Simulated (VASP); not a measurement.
A run of VASP 6.6.1 is set up as follows.

File POSCAR:

```
Ca
1.0
   -2.1667648629      2.1667648629      2.1667648629
    2.1667648629     -2.1667648629      2.1667648629
    2.1667648629      2.1667648629     -2.1667648629
Ca
1
Direct
    0.0000000000      0.0000000000      0.0000000000
```

The input INCAR.step1:

```
ALGO     = Normal         # electronic algorithm
EDIFF    = 1E-4           # SCF threshold, eV
ENCUT    = 520            # plane-wave cutoff, eV
GGA      = PE             # functional
ISMEAR   = 0              # smearing method
LASPH    = True           # aspherical terms in the spheres
LCHARG   = False          # write CHGCAR
LREAL    = False          # projectors in reciprocal space
LWAVE    = True           # write WAVECAR
NBANDS   = 11             # bands
NELM     = 80             # most SCF steps
PREC     = Accurate       # precision mode
SIGMA    = 0.1            # smearing width, eV
```

The input INCAR.step2:

```
ALGO     = Normal         # electronic algorithm
EDIFF    = 1E-6           # SCF threshold, eV
ENCUT    = 520            # plane-wave cutoff, eV
ISIF     = 2              # what is computed and relaxed
ISMEAR   = 0              # smearing method
ISTART   = 1            
LASPH    = True           # aspherical terms in the spheres
LCHARG   = False          # write CHGCAR
LMIXTAU  = True         
LREAL    = False          # projectors in reciprocal space
LWAVE    = False          # write WAVECAR
METAGGA  = R2SCAN         # meta-GGA
NBANDS   = 11             # bands
NELM     = 80             # most SCF steps
PREC     = Accurate       # precision mode
SIGMA    = 0.1            # smearing width, eV
```

The input KPOINTS:

```
k-points
0
Gamma
  14 14 14
```

Potentials or basis: VASP PAW PBE potentials, release 64 (Ca_sv).

Run with:

```bash
$ cat potpaw_PBE.64/Ca_sv/POTCAR > POTCAR
$ cp INCAR.step1 INCAR
$ mpirun -np 1 vasp_std > vasp.out
$ cp INCAR.step2 INCAR
$ mpirun -np 1 vasp_std > vasp.out
```

**Question.** Predict the band gap on the k mesh.

**Answer.** Zero (bands 5 and 6 overlap by 0.37 eV).

**Question.** Estimate the pressure.

**Answer.** 1.3 GPa.

Caveat: the PAW data sets were made with another functional, which shifts forces and pressure a little.

The r2SCAN single point behind this took 2.1 min on one MPI rank of Intel Xeon 8481C. The host was shared with other jobs.
